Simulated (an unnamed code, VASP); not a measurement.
## ZrS2: VASP beside the unnamed code

```
Zr S
1.0
     3.64898    0.00000    0.00000
    -1.82449    3.16011    0.00000
     0.00000    0.00000   32.00000
Zr S
1 2
Direct
  0.00000 0.00000 0.50000
  0.33333 0.66667 0.54558
  0.66667 0.33333 0.45442
```

Alike in both runs: task single point; functional r2SCAN; k mesh 9 × 9 × 1; occupations gaussian, width 0.02 eV; no spin polarisation.

```csv
,VASP,unnamed code
version,VASP 6.6.1,unnamed code
potentials or method,"VASP PAW PBE potentials, release 64 (Zr_sv, S), cutoff 440 eV","scalar-relativistic, plane waves, PAW"
valence electrons in the cell,24,24
```

```tsv
	VASP	unnamed code	unnamed code less VASP
gap on the k mesh at the Fermi level (eV)	1.45	1.46	+0.003
least direct gap on the mesh (eV)	2.02	2.01	-0.004
rms of the force components (eV/Å)	0.018	0.020	+0.0014
```

VASP's potentials were made for PBE, not for r2SCAN. Atom by atom the forces differ by 0.001 eV/Å (rms over components). The functional is the same, so the differences come from potentials, cutoffs and numerics. The unnamed code's warnings: xc potential rough in thin density.

Time and hardware:

|  | VASP | unnamed code |
| --- | --- | --- |
| wall time | not given | 43 s |
| run on | 1 core | 1 thread |
| processor | AMD EPYC 9R45 (Zen 5) | not recorded |
| launch command | `mpirun -np 1 vasp_std > vasp.out` | `dft run input.yaml --threads 1 --pin off --max-ram 3072MiB --backend cpu --events-out ev --progress --plain --runs-dir out` |

Each run was timed once on a shared host, so it is rough. A time includes anything else that the run computed. The unnamed code was a development build.
